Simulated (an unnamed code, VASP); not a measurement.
# CsH in VASP and in the unnamed code

```xyz
2
Lattice="0.0000 3.1880 3.1880 3.1880 0.0000 3.1880 3.1880 3.1880 0.0000" Properties=species:S:1:pos:R:3 pbc="T T T"
Cs    0.0000    0.0000    0.1250
H     3.1880    3.1880    3.1880
```

Change from the starting cell: all Cs atoms moved +0.125 Å, as atom 1 along Cartesian [0 0 1].

Alike in both runs: task single point; functional LDA; k mesh 8 × 8 × 8; occupations gaussian, width 0.05 eV; no spin polarisation.

```csv
,VASP,unnamed code
version,VASP 6.6.1,unnamed code
potentials or method,"VASP PAW LDA potentials, release 64 (Cs_sv, H)","scalar-relativistic, plane waves, PAW"
plane-wave cutoff (eV),520,420
valence electrons in the cell,10,10
```

```tsv
	VASP	unnamed code	unnamed code less VASP
gap on the k mesh at the Fermi level (eV)	1.95	1.97	+0.017
least direct gap on the mesh (eV)	1.95	1.97	+0.017
pressure (GPa)	-1.2	-1.2	-0.02
traceless stress, the component that is largest in VASP (GPa)	0.10	0.10	-0.002
rms of the force components (eV/Å)	0.035	0.034	-0.0006
```

LDA's correlation is that of Perdew and Zunger in VASP and of Perdew and Wang (1992) in the unnamed code. Atom by atom the forces differ by 0.001 eV/Å (rms over components).

Spin-orbit coupling is off throughout.

Cost of the runs:

- unnamed code: 4.6 s of wall time on 1 thread of a virtual AMD Turin (Zen 5), started by `dft run input.yaml --threads 1 --pin off --max-ram 2560MiB --backend cpu --events-out ev --progress --plain --runs-dir out`.

Each run was timed once on a shared host, so it is rough. A time includes anything else that the run computed. The unnamed code was a development build.
